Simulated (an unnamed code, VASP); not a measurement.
**Two plane-wave programs on TaSi4W**

```
CELL_PARAMETERS angstrom
4.29993 0.00000 0.00000
-2.14996 3.72385 0.00000
0.00000 0.00000 7.51491
ATOMIC_POSITIONS crystal
Ta 0.00000 0.00000 0.50000
Si 0.66667 0.33333 0.50000
Si 0.00000 0.00000 0.83869
Si 0.00000 0.00000 0.16131
Si 0.66667 0.33333 0.00000
W 0.33333 0.66667 0.00000
```

Alike in both runs: functional PBE; k mesh 5 × 5 × 3; occupations gaussian, width 0.2 eV; no spin polarisation.

The unnamed code relaxed the structure, and its values are those at the end. VASP's run is a single point on that final structure, the one shown.

|  | VASP | unnamed code |
| --- | --- | --- |
| version | VASP 6.6.1 | unnamed code |
| potentials or method | VASP PAW PBE potentials, release 64 (Ta_pv, Si, W_sv) | scalar-relativistic, plane waves, PAW |
| plane-wave cutoff (eV) | 500 | 420 |
| valence electrons in the cell | 41 | 43 |

VASP gave:

* gap on the k mesh at the Fermi level (eV): none
* pressure (GPa): 0.2
* rms of the force components (eV/Å): 0.018

Problem. What did the unnamed code give for the same quantities?

Solution. gap on the k mesh at the Fermi level (eV): none; pressure (GPa): 0.2; rms of the force components (eV/Å): 0.019.

A gap of «none» marks a metal or a gap that the smearing closes. VASP's potentials hold 41 valence electrons a cell and the unnamed code's 43, so a difference there can come from the potentials and not from the codes.

Neither program's run includes spin-orbit coupling.

How long it took:

- unnamed code: 28 s of wall time on 1 thread of an Intel Xeon at 2.7 GHz, started by `dft run input.yaml --threads 1 --pin off --max-ram 2560MiB --backend cpu --events-out ev --progress --plain --runs-dir out`.

Each time is that of a single run on a shared host, so it is rough. The unnamed code's time covers its whole relaxation, of 7 steps. The unnamed code was a development build. These times show the scale of the cost.
